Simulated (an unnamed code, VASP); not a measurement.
## CdHg3Se4: VASP beside the unnamed code

```
CELL_PARAMETERS angstrom
4.25656 0.00000 0.00000
0.00000 4.25656 6.01968
0.00000 -4.25656 6.01968
ATOMIC_POSITIONS crystal
Cd 0.50000 0.50000 0.50000
Hg 0.00000 0.50000 0.00000
Hg 0.00000 0.00000 0.50000
Hg 0.50000 0.00000 0.00000
Se 0.00000 0.87500 0.87500
Se 0.00000 0.37500 0.37500
Se 0.50000 0.37500 0.87500
Se 0.50000 0.87500 0.37500
```

Alike in both runs: task single point; functional PBE; k mesh 4 × 4 × 4; occupations gaussian, width 0.1 eV; no spin polarisation.

```csv
,VASP,unnamed code
version,VASP 6.6.1,unnamed code
potentials or method,"VASP PAW PBE potentials, release 64 (Cd, Hg, Se)","scalar-relativistic, plane waves, PAW"
plane-wave cutoff (eV),520,420
valence electrons in the cell,72,144
```

VASP gave:

| Quantity | Value |
| --- | --- |
| pressure (GPa) | 6.7 |
| traceless stress, the component that is largest in VASP (GPa) | 0.20 |
| rms of the force components (eV/Å) | 0.065 |

Question: What did the unnamed code give for the same quantities?

Answer: Pressure (GPa): 6.3; traceless stress, the component that is largest in VASP (GPa): 0.20; rms of the force components (eV/Å): 0.064.

Atom by atom the forces differ by 0.001 eV/Å (rms over components). VASP's potentials hold 72 valence electrons a cell and the unnamed code's 144, so a difference there can come from the potentials and not from the codes.

Spin-orbit coupling is off throughout.

Time and hardware:

|  | VASP | unnamed code |
| --- | --- | --- |
| wall time | not given | 14 s |
| run on | 1 core | 1 thread |
| processor | AMD EPYC 9R45 (Zen 5) | Intel Xeon 6975P-C (Granite Rapids) |
| launch command | `mpirun -np 1 vasp_std > vasp.out` | `dft run input.yaml --threads 1 --pin off --max-ram 2560MiB --backend cpu --events-out ev --progress --plain --runs-dir out` |

Each run was timed once on a shared host, so it is rough. A run may also have computed things that aren't shown. The unnamed code was a development build. These times show the scale of the cost.
